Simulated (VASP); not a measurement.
Write the native input for VASP 6.6.1 that does the following.

| Property | Result |
| --- | --- |
| Task | single point |
| Functional | r2SCAN |
| Potentials or basis | VASP PAW PBE potentials, release 64 (Co, Tl_d) |
| Cutoff | 520 eV |
| k mesh | 5 × 5 × 4 |
| Occupations | methfessel-paxton, width 0.001 eV |
| Spin | no spin polarisation |
| Dipole correction | no |
| Further INCAR settings | ALGO = Normal; EDIFF = 1e-06; NBANDS = 30 |

Crystal: TlCo.

```
CELL_PARAMETERS angstrom
3.78704 0.00000 0.00000
1.89352 -5.21142 0.00000
0.00000 0.00000 -4.31921
ATOMIC_POSITIONS crystal
Co 0.07240 0.85520 0.25000
Co 0.92760 0.14480 0.75000
Tl 0.36178 0.27644 0.25000
Tl 0.63822 0.72356 0.75000
```

One way to write it, as run:

POSCAR

```
TlCo
1.0
    3.7870420000      0.0000000000      0.0000000000
    1.8935210000     -5.2114220000      0.0000000000
    0.0000000000      0.0000000000     -4.3192080000
Co Tl
2 2
Direct
    0.0724000000      0.8552000000      0.2500000000
    0.9276000000      0.1448000000      0.7500000000
    0.3617800000      0.2764400000      0.2500000000
    0.6382200000      0.7235600000      0.7500000000
```

INCAR.step1

```
PREC = Accurate
ENCUT = 520
ISMEAR = 1
SIGMA = 0.001
LREAL = False
LASPH = True
NELM = 100
NBANDS = 30
GGA = PE
ALGO = Normal
EDIFF = 1E-4
LWAVE = True
LCHARG = False
```

INCAR.step2

```
PREC = Accurate
ENCUT = 520
EDIFF = 1E-6
ISMEAR = 1
SIGMA = 0.001
LREAL = False
LASPH = True
NELM = 100
ALGO = Normal
ISIF = 2
LWAVE = False
LCHARG = False
METAGGA = R2SCAN
LMIXTAU = True
NBANDS = 30
ISTART = 1
```

KPOINTS

```
Automatic mesh
0
Gamma
  5 5 4
```

Potentials or basis: VASP PAW PBE potentials, release 64 (Co, Tl_d).

Run with:

```sh
$ cat potpaw_PBE.64/Co/POTCAR potpaw_PBE.64/Tl_d/POTCAR > POTCAR
$ cp INCAR.step1 INCAR
$ mpirun -np 1 vasp_std > vasp.out
$ cp INCAR.step2 INCAR
$ mpirun -np 1 vasp_std > vasp.out
```

Results of the run:

```json
{
  "Pressure": "-13.8 GPa",
  "Largest force": "0.666 eV/Å",
  "Band gap on the k mesh": "zero (bands 22 and 23 overlap by 0.09 eV)"
}
```

Caveat: the k points lie up to 0.36 Å⁻¹ apart; the PAW data sets were made with another functional, which shifts forces and pressure a little; spin-orbit coupling is left out, which moves the levels of the heavy elements; the run has no spin polarisation.

Run time: 4.9 min on 1 thread of Intel(R) Xeon(R) Platinum 8259CL CPU @ 2.50GHz (Skylake/Cascade Lake), on a shared host, peak memory 0.23 GiB.
